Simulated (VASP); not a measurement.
Input of a VASP 6.6.1 run:

INCAR

```
ALGO = Normal
EDIFF = 1E-6
ENCUT = 520
GGA = PS
ISIF = 2
ISMEAR = 0
LASPH = True
LCHARG = True
LELF = True
LREAL = False
LVHAR = True
LWAVE = False
NBANDS = 25
NELM = 100
PREC = Accurate
SIGMA = 0.1
```

Contents of KPOINTS:

```
k-points
0
Gamma
  14 14 8
```

The input POSCAR:

```
CuO
1.0
    2.0148762478     -2.0182632272      0.0000000000
    2.0148762478      2.0182632272      0.0000000000
    0.0000000000      0.0000000000      5.0866152706
Cu O
2 2
Direct
    0.0000000000      0.5000000000      0.0000000000
    0.5000000000      0.0000000000      0.5000000000
    0.5000000000      0.5000000000      0.2500000000
    0.5000000000      0.5000000000      0.7500000000
```

Potentials or basis: VASP PAW PBE potentials, release 64 (Cu, O).

Run with:

```sh
$ cat potpaw_PBE.64/Cu/POTCAR potpaw_PBE.64/O/POTCAR > POTCAR
$ mpirun -np 1 vasp_std > vasp.out
```

(1) Estimate the band gap on the k mesh.

(2) Estimate the pressure.

## Answers

(1) zero (bands 17 and 18 overlap by 1.19 eV).

(2) 5.8 GPa.

Caveat: the cell stands under pressure; the PAW data sets were made with another functional, which shifts forces and pressure a little; semilocal functionals often make such compounds metallic where correlation or magnetic order opens a gap, which also shifts bond lengths.

The PBEsol single point behind this (4 atoms in its input) needed 1.7 min of wall time on one MPI rank of Intel Xeon 6975P-C (Granite Rapids). The host was shared with other jobs.
